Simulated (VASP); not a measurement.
Write the native input for VASP 6.6.1 that does the following.

| Quantity | Value |
| --- | --- |
| Task | single point |
| Functional | r2SCAN |
| Potentials or basis | VASP PAW PBE potentials, release 64 (Cs_sv, H) |
| Cutoff | 550 eV |
| k mesh | 6 × 6 × 6 |
| Occupations | gaussian, width 0.01 eV |
| Spin | no spin polarisation |
| Dipole correction | no |
| Further INCAR settings | ALGO = Normal; EDIFF = 1e-06; NBANDS = 12 |

Crystal: CsH.

```
CELL_PARAMETERS angstrom
3.48725 0.00000 0.00000
0.00000 3.48725 0.00000
0.00000 0.00000 3.48725
ATOMIC_POSITIONS crystal
Cs 0.00000 0.00000 0.00000
H 0.50000 0.50000 0.50000
```

The input as run:

POSCAR

```
CsH
1.0
    3.4872506184      0.0000000000      0.0000000000
    0.0000000000      3.4872506184      0.0000000000
    0.0000000000      0.0000000000      3.4872506184
Cs H
1 1
Direct
    0.0000000000      0.0000000000      0.0000000000
    0.5000000000      0.5000000000      0.5000000000
```

INCAR.step1

```
SYSTEM = CsH
ALGO = Normal
EDIFF = 1E-5
ENCUT = 550
GGA = PE
GGA_COMPAT = .FALSE.
ISMEAR = 0
LASPH = .TRUE.
LCHARG = .FALSE.
LREAL = .FALSE.
LWAVE = .TRUE.
NBANDS = 12
NELM = 120
PREC = Accurate
SIGMA = 0.01
```

INCAR.step2

```
SYSTEM = CsH
ALGO = Normal
EDIFF = 1E-6
ENCUT = 550
GGA_COMPAT = .FALSE.
ISIF = 2
ISMEAR = 0
ISTART = 1
LASPH = .TRUE.
LCHARG = .FALSE.
LMIXTAU = .TRUE.
LREAL = .FALSE.
LWAVE = .FALSE.
METAGGA = R2SCAN
NBANDS = 12
NELM = 120
PREC = Accurate
SIGMA = 0.01
```

KPOINTS

```
k-points
0
G
  6 6 6
  0 0 0
```

Potentials or basis: VASP PAW PBE potentials, release 64 (Cs_sv, H).

Launch:

```console
$ cat potpaw_PBE.64/Cs_sv/POTCAR potpaw_PBE.64/H/POTCAR > POTCAR
$ cp INCAR.step1 INCAR
$ mpirun -np 1 vasp_std > vasp.out
$ cp INCAR.step2 INCAR
$ mpirun -np 1 vasp_std > vasp.out
```

Results of the run:

```
Pressure               : 7.3 GPa
Band gap on the k mesh : 2.75 eV (least direct gap 3.02 eV)
```

Caveat: the cell stands under pressure; the PAW data sets were made with another functional, which shifts forces and pressure a little; spin-orbit coupling is left out, which moves the levels of the heavy elements.

Run time: 54 s on 1 thread of Intel Xeon 8481C, on a shared host, peak memory 0.17 GiB.
